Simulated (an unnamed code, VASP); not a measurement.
# Two plane-wave programs on Nb

Contents of POSCAR:

```
Nb
1.0
   -1.7471475000      1.7471475000      1.7471475000
    1.7471475000     -1.7471475000      1.7471475000
    1.7471475000      1.7471475000     -1.7471475000
Nb
1
Direct
    0.0000000000      0.0000000000      0.0000000000
```

File INCAR.step1:

```
PREC = Accurate
ENCUT = 520
ISMEAR = 0
SIGMA = 0.15
LREAL = False
LASPH = True
NELM = 80
NBANDS = 12
GGA = PE
ALGO = Normal
EDIFF = 1E-4
LWAVE = True
LCHARG = False
```

The input INCAR.step2:

```
PREC = Accurate
ENCUT = 520
EDIFF = 1E-6
ISMEAR = 0
SIGMA = 0.15
LREAL = False
LASPH = True
NELM = 80
ALGO = Normal
ISIF = 2
LWAVE = False
LCHARG = True
METAGGA = R2SCAN
LMIXTAU = True
LELF = True
LVHAR = True
NBANDS = 12
ISTART = 1
```

File KPOINTS:

```
Automatic mesh
0
Gamma
  20 20 20
```

Input for the unnamed code:

```yaml
crystal:
  lattice:
    - [-1.7471475, 1.7471475, 1.7471475]
    - [1.7471475, -1.7471475, 1.7471475]
    - [1.7471475, 1.7471475, -1.7471475]
  atoms:
    - { symbol: Nb, position: [0.0, 0.0, 0.0] }
basis:
  ecutwfc: 500
kpoints:
  mp_grid: { grid: [20, 20, 20] }
hamiltonian:
  xc: r2scan
scf:
  occupations: { method: gaussian, width: 0.15 }
output:
  forces: true
  stress: true
  eigenvalues: true
```

Change from the starting cell: strain +0.050 along x and y, +0.050 along z, atoms carried along.

Alike in both runs: task single point; functional r2SCAN; k mesh 20 × 20 × 20; occupations gaussian, width 0.15 eV; no spin polarisation.

|  | VASP | unnamed code |
| --- | --- | --- |
| version | VASP 6.6.1 | unnamed code |
| potentials or method | VASP PAW PBE potentials, release 64 (Nb_sv) | scalar-relativistic, plane waves, PAW |
| plane-wave cutoff (eV) | 520 | 500 |
| valence electrons in the cell | 13 | 13 |

VASP gave:

| Quantity | Value |
| --- | --- |
| gap on the k mesh at the Fermi level (eV) | none |
| pressure (GPa) | -21.6 |

Task: Estimate the unnamed code's values.

Result: gap on the k mesh at the Fermi level (eV): none; pressure (GPa): -21.5.

VASP's potentials were made for PBE, not for r2SCAN. A gap of «none» marks a metal or a gap that the smearing closes. The functional is the same, so the differences come from potentials, cutoffs and numerics.
